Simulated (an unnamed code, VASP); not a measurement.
## Two plane-wave programs on CaF2

```
CELL_PARAMETERS angstrom
0.00000 2.74135 2.74135
2.74135 0.00000 2.74135
2.74135 2.74135 0.00000
ATOMIC_POSITIONS crystal
Ca 0.00000 0.00000 0.00000
F 0.25000 0.25000 0.25000
F 0.75000 0.75000 0.75000
```

Alike in both runs: functional PBE; dispersion D4; k mesh 6 × 6 × 6; no spin polarisation.

The unnamed code relaxed the structure, and its values are those at the end. VASP's run is a single point on that final structure, the one shown.

```csv
,VASP,unnamed code
version,VASP 6.6.1,unnamed code
potentials or method,"VASP PAW PBE potentials, release 64 (Ca_sv, F), cutoff 600 eV","plane waves, PAW"
occupations,"gaussian, width 0.01 eV",fixed
valence electrons in the cell,24,24
```

|  | VASP | unnamed code | unnamed code less VASP |
| --- | --- | --- | --- |
| pressure (GPa) | 0.2 | 0.0 | -0.21 |
